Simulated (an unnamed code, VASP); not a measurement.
One calculation of TiTl, two programs

Contents of POSCAR:

```
TiTl
1.0
    0.0000000000      2.8474520000      2.8474520000
    2.8474520000      0.0000000000      2.8474520000
    2.8474520000      2.8474520000      0.0000000000
Tl Ti
1 1
Direct
    0.0000000000      0.0000000000      0.0000000000
    0.5000000000      0.5000000000      0.5000000000
```

File INCAR.step1:

```
ALGO = Normal ; EDIFF = 1E-5
ENCUT = 550 ; GGA = PE
GGA_COMPAT = F ; ISMEAR = 1
LASPH = T ; LCHARG = F
LREAL = F ; LWAVE = T
NBANDS = 20 ; NELM = 120
PREC = Accurate ; SIGMA = 0.0519
```

INCAR.step2

```
ALGO = Normal ; EDIFF = 1E-6
ENCUT = 550 ; GGA_COMPAT = F
ISIF = 2 ; ISMEAR = 1
ISTART = 1 ; LASPH = T
LCHARG = F ; LMIXTAU = T
LREAL = F ; LWAVE = F
METAGGA = R2SCAN ; NBANDS = 20
NELM = 120 ; PREC = Accurate
SIGMA = 0.0519
```

KPOINTS

```
k-points
0
Gamma
  8 8 8
```

Input for the unnamed code:

```yaml
crystal:
  lattice:
    - [0.0, 2.847452, 2.847452]
    - [2.847452, 0.0, 2.847452]
    - [2.847452, 2.847452, 0.0]
  atoms:
    - { symbol: Tl, position: [0.0, 0.0, 0.0] }
    - { symbol: Ti, position: [0.5, 0.5, 0.5] }
  symmetry: { tolerance: 0.0003 }
kpoints:
  mp_grid: { grid: [8, 8, 8], shift: [0, 0, 0] }
  band_path:
    path:
      - [0.0, 0.0, 0.0]
      - [0.5, 0.0, 0.5]
      - [0.625, 0.25, 0.625]
      - [0.375, 0.375, 0.75]
      - [0.0, 0.0, 0.0]
      - [0.5, 0.5, 0.5]
      - [0.5, 0.25, 0.75]
      - [0.5, 0.0, 0.5]
    npoints: 8
magnetization:
  spin_polarized: false
scf:
  occupations: { method: cold, width: 0.0519 }
  lower_state_search: "off"
  max_iter: 200
hamiltonian:
  pseudopotentials: { kind: paw }
  xc: r2scan
basis:
  ecutwfc: 500
  fft_grid_basis: typed
output:
  forces: true
  stress: true
  eigenvalues: true
  bader: true
  populations: true
  elf: true
  write_potential: true
  volumetric_format: npy
  dos:
    e_range: [-12, 8]
    de: 0.05
    projected: { site_lists: { Ti: [Ti], Tl: [Tl] } }
checkpoint:
  read: saved_state
```

Alike in both runs: task single point; functional r2SCAN; k mesh 8 × 8 × 8; no spin polarisation.

```csv
,VASP,unnamed code
version,VASP 6.6.1,unnamed code
potentials or method,"VASP PAW PBE potentials, release 64 (Tl_d, Ti_sv), cutoff 550 eV",PAW plane waves
occupations,"methfessel-paxton of order 1, width 0.0519 eV","cold, width 0.0519 eV"
valence electrons in the cell,25,25
```

VASP gave:

* pressure (GPa): -2.7

**Question.** Estimate the unnamed code's values.

**Answer.** Pressure (GPa): -2.9.

VASP's potentials were made for PBE, not for r2SCAN.

Spin-orbit coupling is off throughout.
